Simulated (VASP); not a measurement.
# SiO2 (I4/mmm) in VASP: notebook

The runs below take SiO2 through single point, with LDA.

All numbers are computed with VASP 6.6.1; they aren't measurements. Logs are shortened: lines on timing, memory, paths and dates and some standing lists are left out, and cuts for length are marked.

### Step 1. The cell of the first run

The structure is tetragonal, space group I4/mmm (No. 139). Conventional cell: a = 13.279 Å, b = 13.279 Å, c = 5.311 Å, α = 90.00°, β = 90.00°, γ = 90.00°. Si (site symmetry m) has 4 O at 1.62 Å within 2.2 Å. Within 2.2 Å of O (site symmetry 2) lie 2 Si at 1.62 Å. O (site symmetry m2m) has 2 Si at 1.62 Å within 2.2 Å. Within 2.2 Å of O (site symmetry m2m) lie 2 Si at 1.62 Å.

### Step 2. Single point, LDA (19.51 Å³/atom)

INCAR

```
SYSTEM = SiO2
PREC = Accurate
ENCUT = 520
EDIFF = 1E-6
ISMEAR = 0
SIGMA = 0.02
LREAL = Auto
LASPH = .True.
NELM = 60
ALGO = Normal
ISIF = 2
LWAVE = .False.
LCHARG = .True.
LELF = .True.
LVHAR = .True.
NBANDS = 82
```

KPOINTS

```
Automatic mesh
0
Gamma
  6 6 6
  0 0 0
```

POSCAR

```
SiO2
1.0
   -6.6395201756      6.6395201756      2.6556986376
    6.6395201756     -6.6395201756      2.6556986376
    6.6395201756      6.6395201756     -2.6556986376
Si O
8 16
Direct
    0.2137057935      0.3796320805      0.5933378740
    0.3796320805      0.7862942065      0.1659262871
    0.6203679195      0.2137057935      0.8340737129
    0.7862942065      0.3796320805      0.1659262871
    0.2137057935      0.6203679195      0.8340737129
    0.7862942065      0.6203679195      0.4066621260
    0.3796320805      0.2137057935      0.5933378740
    0.6203679195      0.7862942065      0.4066621260
    0.9012911498      0.0987088502      0.5000000000
    0.0987088502      0.5987088502      0.1974177004
    0.4012911498      0.9012911498      0.8025822996
    0.5987088502      0.4012911498      0.5000000000
    0.0987088502      0.9012911498      0.5000000000
    0.9012911498      0.4012911498      0.8025822996
    0.5987088502      0.0987088502      0.1974177004
    0.4012911498      0.5987088502      0.5000000000
    0.2319903092      0.5000000000      0.7319903092
    0.5000000000      0.7680096908      0.2680096908
    0.5000000000      0.2319903092      0.7319903092
    0.7680096908      0.5000000000      0.2680096908
    0.3209328376      0.3209328376      0.6418656752
    0.3209328376      0.6790671624      0.0000000000
    0.6790671624      0.3209328376      0.0000000000
    0.6790671624      0.6790671624      0.3581343248
```

Potentials or basis: VASP PAW LDA potentials, release 64 (Si, O).

Run with:

```sh
$ cat potpaw_LDA.64/Si/POTCAR potpaw_LDA.64/O/POTCAR > POTCAR
$ mpirun -np 1 vasp_std > vasp.out
```

OUTCAR:

```text
SYSTEM = SiO2
   PREC = Accurate
   ENCUT = 520
   EDIFF = 1E-6
   ISMEAR = 0
   LREAL = Auto
   LASPH = .True.
   NELM = 60
   ISIF = 2

 ion  position               nearest neighbor table
   1  0.214  0.380  0.593-  17 1.62   9 1.62  16 1.62  21 1.62   7 3.12
   2  0.380  0.786  0.166-  18 1.62  10 1.62  15 1.62  22 1.62   5 3.12
   3  0.620  0.214  0.834-  19 1.62  14 1.62  11 1.62  23 1.62   4 3.12
   4  0.786  0.380  0.166-  20 1.62  15 1.62  10 1.62  23 1.62   3 3.12
   5  0.214  0.620  0.834-  17 1.62  11 1.62  14 1.62  22 1.62   2 3.12
   6  0.786  0.620  0.407-  20 1.62  13 1.62  12 1.62  24 1.62   8 3.12
   7  0.380  0.214  0.593-  19 1.62  13 1.62  12 1.62  21 1.62   1 3.12
   8  0.620  0.786  0.407-  18 1.62   9 1.62  16 1.62  24 1.62   6 3.12
   9  0.901  0.099  0.500-   1 1.62   8 1.62
  10  0.099  0.599  0.197-   2 1.62   4 1.62
  11  0.401  0.901  0.803-   5 1.62   3 1.62
  12  0.599  0.401  0.500-   6 1.62   7 1.62
  13  0.099  0.901  0.500-   6 1.62   7 1.62
  14  0.901  0.401  0.803-   3 1.62   5 1.62
[... 8 lines left out ...]
  23  0.679  0.321  0.000-   3 1.62   4 1.62
  24  0.679  0.679  0.358-   6 1.62   8 1.62

  LATTYP: Found a body centered tetragonal cell.
 ALAT       =    13.2790403512
 C/A-ratio  =     0.3999835180

  Lattice vectors:

 A1 = (  -6.6395201756,   6.6395201756,   2.6556986376)
 A2 = (   6.6395201756,  -6.6395201756,   2.6556986376)
 A3 = (   6.6395201756,   6.6395201756,  -2.6556986376)

Analysis of symmetry for initial positions (statically):
=====================================================================
 Subroutine PRICEL returns:
 Original cell was already a primitive cell.

 Routine SETGRP: Setting up the symmetry group for a
 body centered tetragonal supercell.

 Subroutine GETGRP returns: Found 16 space group operations
 (whereof 16 operations were pure point group operations)
 out of a pool of 16 trial point group operations.

The static configuration has the point symmetry D_4h.

Analysis of symmetry for dynamics (positions and initial velocities):
=====================================================================
 Subroutine PRICEL returns:
 Original cell was already a primitive cell.

 Routine SETGRP: Setting up the symmetry group for a
 body centered tetragonal supercell.

 Subroutine GETGRP returns: Found 16 space group operations
 (whereof 16 operations were pure point group operations)
 out of a pool of 16 trial point group operations.

The dynamic configuration has the point symmetry D_4h.

 Subroutine INISYM returns: Found 16 space group operations
 (whereof 16 operations are pure point group operations),
 and found     1 'primitive' translations

----------------------------------------------------------------------------------------

                                     Primitive cell

  volume of cell :     468.2871

  direct lattice vectors                    reciprocal lattice vectors
    -6.639520176  6.639520176  2.655698638     0.000000000  0.075306647  0.188274375
     6.639520176 -6.639520176  2.655698638     0.075306647  0.000000000  0.188274375
     6.639520176  6.639520176 -2.655698638     0.075306647  0.075306647  0.000000000

  length of vectors
     9.758032157  9.758032157  9.758032157     0.202776555  0.202776555  0.106499681

  position of ions in fractional coordinates (direct lattice)
     0.213705793  0.379632081  0.593337874
     0.379632081  0.786294207  0.165926287
     0.620367919  0.213705793  0.834073713
     0.786294207  0.379632081  0.165926287
     0.213705793  0.620367919  0.834073713
     0.786294207  0.620367919  0.406662126
[... 16 lines left out ...]
     0.679067162  0.320932838  0.000000000
     0.679067162  0.679067162  0.358134325

  ion indices of the primitive-cell ions
   primitive index   ion index
                 1           1
                 2           2
                 3           3
                 4           4
                 5           5
                 6           6
[... 16 lines left out ...]
                23          23
                24          24

----------------------------------------------------------------------------------------

 KPOINTS: Automatic mesh

Automatic generation of k-mesh.
 Grid dimensions read from file:
 generate k-points for:    6    6    6

 Generating k-lattice:

  Cartesian coordinates                     Fractional coordinates (reciprocal lattice)
     0.000000000  0.012551108  0.031379062     0.166666667  0.000000000  0.000000000
     0.012551108  0.000000000  0.031379062     0.000000000  0.166666667  0.000000000
     0.012551108  0.012551108  0.000000000     0.000000000  0.000000000  0.166666667

  Length of vectors
     0.033796092  0.033796092  0.017749947

  Shift w.r.t. Gamma in fractional coordinates (k-lattice)
     0.000000000  0.000000000  0.000000000

 Subroutine IBZKPT returns following result:
 ===========================================

 Found     30 irreducible k-points:

 Following reciprocal coordinates:
            Coordinates               Weight
  0.000000  0.000000  0.000000      1.000000
  0.166667  0.000000 -0.000000      8.000000
  0.333333 -0.000000  0.000000      8.000000
  0.500000  0.000000  0.000000      4.000000
  0.166667  0.166667 -0.000000      8.000000
  0.333333  0.166667  0.000000     16.000000
[... 16 lines left out ...]
 -0.333333 -0.333333  0.166667      8.000000
 -0.166667 -0.333333  0.166667      8.000000
 [... further k-points ...]
   k-points           NKPTS =     30   k-points in BZ     NKDIM =     30   number of bands    NBANDS=     82
   number of dos      NEDOS =    301   number of ions     NIONS =     24
   total plane-waves  NPLWV = 512000
   dimension x,y,z NGX =    80 NGY =   80 NGZ =   80
   dimension x,y,z NGXF=   160 NGYF=  160 NGZF=  160
   ions per type =               8  16
   NGX,Y,Z   is equivalent  to a cutoff of  13.63, 13.63, 13.63 a.u.
   NGXF,Y,Z  is equivalent  to a cutoff of  27.26, 27.26, 27.26 a.u.
 SYSTEM =  SiO2
   PREC   = accura    normal or accurate (medium, high low for compatibility)
   ISTART =      0    job   : 0-new  1-cont  2-samecut
   ICHARG =      2    charge: 1-file 2-atom 10-const
   ISPIN  =      1    spin polarized calculation?
   LNONCOLLINEAR =      F non collinear calculations
   LSORBIT =      F    spin-orbit coupling
   LASPH  =      T    aspherical Exc in radial PAW
   ENCUT  =  520.0 eV  38.22 Ry    6.18 a.u.  18.14 18.14 18.14*2*pi/ulx,y,z
   NELM   =     60;   NELMIN=  2; NELMDL= -5     # of ELM steps
   EDIFF  = 0.1E-05   stopping-criterion for ELM
   LREAL  =      T    real-space projection
   EDIFFG = 0.1E-04   stopping-criterion for IOM
   NSW    =      0    number of steps for IOM
   IBRION =     -1    ionic relax: 0-MD 1-quasi-New 2-CG
   NFREE  =      0    steps in history (QN), initial steepest desc. (CG)
   ISIF   =      2    stress and relaxation
   ISYM   =      2    0-nonsym 1-usesym 2-fastsym
   POTIM  = 0.5000    time-step for ionic-motion
   TEBEG  =    0.0;   TEEND  =   0.0 temperature during run
   PSTRESS=    0.0 pullay stress
   NELECT =     128.0000    total number of electrons
   NUPDOWN=      -1.0000    fix difference up-down
   EMIN   =  10.00;   EMAX   =-10.00  energy-range for DOS
   EFERMI =   0.00;   METHOD = LEGACY
   ISMEAR =     0;   SIGMA  =   0.02  broadening in eV -4-tet -1-fermi 0-gaus
   EFERMI_NEDOS =   21; number of points for ismear=-14 and -15
   IALGO  =     38    algorithm
   IMIX   =      4    mixing-type and parameters
     AMIX     =   0.40;   BMIX     =  1.00
     AMIX_MAG =   1.60;   BMIX_MAG =  1.00
  volume/ion in A,a.u.               =      19.51       131.67
  Fermi-wavevector in a.u.,A,eV,Ry     =   1.062447  2.007734 15.358181  1.128794
  Thomas-Fermi vector in A             =   2.197898
   LORBIT       =      0    0 simple, 1 ext, 2 COOP (PROOUT), +10 PAW based schemes
   GGA     = CA    functional components
   LHFCALC =     F    Hartree Fock is set to
   AEXX    =    0.0000 exact exchange contribution
   IVDW    =     0    specifies the selected vdW correction
   LEPSILON=     F    determine dielectric tensor
   LRPA    =     F    only Hartree local field effects (RPA)
 non-spin polarized calculation
 Gauss-broadening in eV      SIGMA  =   0.02
  energy-cutoff  :      520.00
  volume of cell :      468.29
 maximum number of plane-waves:     12634
 NGX is ok and might be reduce to    80

 number of electron     128.0000014 magnetization

 Free energy of the ion-electron system (eV)
  ---------------------------------------------------
  ext. energy  EPLUGINS =         0.00000000
  ---------------------------------------------------
  free energy    TOTEN  =      -207.03632100 eV

  energy without entropy =     -207.03632100  energy(sigma->0) =     -207.03632100

 E-fermi :  -2.0045     XC(G=0):  -7.1304

 val. band max:       -2.0902958293   @ k =   0.0000   0.0000   0.0000
 cond. band min:       3.3252695601   @ k =   0.0000   0.0000   0.0000
 fundamental gap:      5.4155653895
 Fermi energy:        -2.0044629344

 k-point     1 :       0.0000    0.0000    0.0000
  band No.  band energies     occupation
      1     -21.2030      2.00000
      2     -20.8276      2.00000
      3     -20.6117      2.00000
      4     -20.6117      2.00000
      5     -19.9075      2.00000
      6     -19.9075      2.00000
[... 68 lines left out ...]
     75       6.8891      0.00000
     76       6.8891      0.00000

 k-point     2 :       0.1667    0.0000   -0.0000
  band No.  band energies     occupation
      1     -21.1426      2.00000
      2     -20.8035      2.00000
      3     -20.5797      2.00000
      4     -20.5324      2.00000
      5     -20.0418      2.00000
      6     -19.9681      2.00000
[... 68 lines left out ...]
     75       6.9338      0.00000
     76       6.9930      0.00000

 k-point     3 :       0.3333   -0.0000    0.0000
  band No.  band energies     occupation
      1     -20.9727      2.00000
      2     -20.7239      2.00000
      3     -20.5371      2.00000
      4     -20.3765      2.00000
      5     -20.2613      2.00000
      6     -20.0563      2.00000
[... 1648 lines left out ...]
     75       7.0905      0.00000
     76       7.1052      0.00000

 k-point    24 :      -0.1667   -0.3333    0.1667
  band No.  band energies     occupation
      1     -20.7794      2.00000
      2     -20.6568      2.00000
      3     -20.6560      2.00000
      4     -20.3602      2.00000
      5     -20.3115      2.00000
      6     -19.9557      2.00000
[... 68 lines left out ...]
     75       7.4397      0.00000
     76       7.4431      0.00000

 [... further k-points ...]

 [bands above 76 left out]

------------------------ aborting loop because EDIFF is reached ----------------------------------------

  FORCE on cell =-STRESS in cart. coord.  units (eV):
  Direction    XX          YY          ZZ          XY          YZ          ZX
  --------------------------------------------------------------------------------------
  -------------------------------------------------------------------------------------
  Total      -10.9405727    -10.9405727    -10.8232283      0.0000000     -0.0000000      0.0000000
  in kB      -37.4316065    -37.4316065    -37.0301293      0.0000000     -0.0000000      0.0000000
  external PRESSURE =     -37.2977808 kB  Pullay stress =       0.0000000 kB

 VOLUME and BASIS-vectors are now :
 -----------------------------------------------------------------------------
  energy-cutoff  :      520.00
  volume of cell :      468.29
      direct lattice vectors                 reciprocal lattice vectors
    -6.639520176  6.639520176  2.655698638     0.000000000  0.075306647  0.188274375
     6.639520176 -6.639520176  2.655698638     0.075306647  0.000000000  0.188274375
     6.639520176  6.639520176 -2.655698638     0.075306647  0.075306647  0.000000000

 POSITION                                       TOTAL-FORCE (eV/Angst)
 -----------------------------------------------------------------------------------
      5.04115      2.83781     -0.00000         0.044906     -0.003585     -0.000000
      3.80171     -1.59837      2.65570         0.003585      0.044906      0.000000
      2.83781      8.23789      0.00000        -0.003585     -0.044906     -0.000000
     -1.59837      3.80171      2.65570         0.044906      0.003585      0.000000
      8.23789      2.83781      0.00000        -0.044906     -0.003585     -0.000000
      1.59837      3.80171      2.65570        -0.044906      0.003585     -0.000000
[... 16 lines left out ...]
     -2.37784      2.37784      2.65570         0.012731     -0.012731     -0.000000
      2.37784      2.37784      2.65570        -0.012731     -0.012731     -0.000000
 -----------------------------------------------------------------------------------
    total drift:                                0.000000      0.000000     -0.000000

  FREE ENERGIE OF THE ION-ELECTRON SYSTEM (eV)
  ---------------------------------------------------
  free  energy   TOTEN  =      -207.0363209975 eV

  energy  without entropy=     -207.0363209975  energy(sigma->0) =     -207.03632100
```

It took 42 min on 1 thread of AMD EPYC 9R45 (Zen 5), shared host; peak memory 1.1 GiB.

Results:

* Free energy: -207.0363 eV
* Pressure: -3.7 GPa
* Largest force: 0.045 eV/Å
* Band gap on the k mesh: 5.42 eV

Forces in eV/Å, atoms in the order of the input:
```
Si   0.045 -0.004  0.000
Si   0.004  0.045  0.000
Si  -0.004 -0.045  0.000
Si   0.045  0.004  0.000
Si  -0.045 -0.004  0.000
Si  -0.045  0.004  0.000
Si  -0.004  0.045  0.000
Si   0.004 -0.045  0.000
O    0.002 -0.002  0.000
O    0.002  0.002  0.000
O   -0.002 -0.002  0.000
O   -0.002  0.002  0.000
O   -0.002  0.002  0.000
O   -0.002 -0.002  0.000
O    0.002  0.002  0.000
O    0.002 -0.002  0.000
O    0.000  0.007  0.000
O   -0.007  0.000  0.000
O    0.007  0.000  0.000
O    0.000 -0.007  0.000
O    0.013  0.013  0.000
O   -0.013  0.013  0.000
O    0.013 -0.013  0.000
O   -0.013 -0.013  0.000
```

Levels at points of the mesh, in eV from the valence-band top:
| k point | band 62 | band 63 | band 64 | band 65 | band 66 | band 67 |
| --- | --- | --- | --- | --- | --- | --- |
| (0.00, 0.00, 0.00) | -0.05 | -0.05 | 0.00 | 5.42 | 7.28 | 7.47 |
| (0.50, 0.00, 0.00) | -0.32 | -0.28 | -0.14 | 7.33 | 7.44 | 7.84 |
| (0.50, 0.50, 0.00) | -0.20 | -0.03 | -0.02 | 5.94 | 6.15 | 7.78 |
| (0.50, 0.50, 0.50) | -0.25 | -0.07 | -0.05 | 6.34 | 6.34 | 6.71 |

Caveat: the cell stands under tension. A k mesh can miss the band edges.

(Part 1 of 2 ends here.)
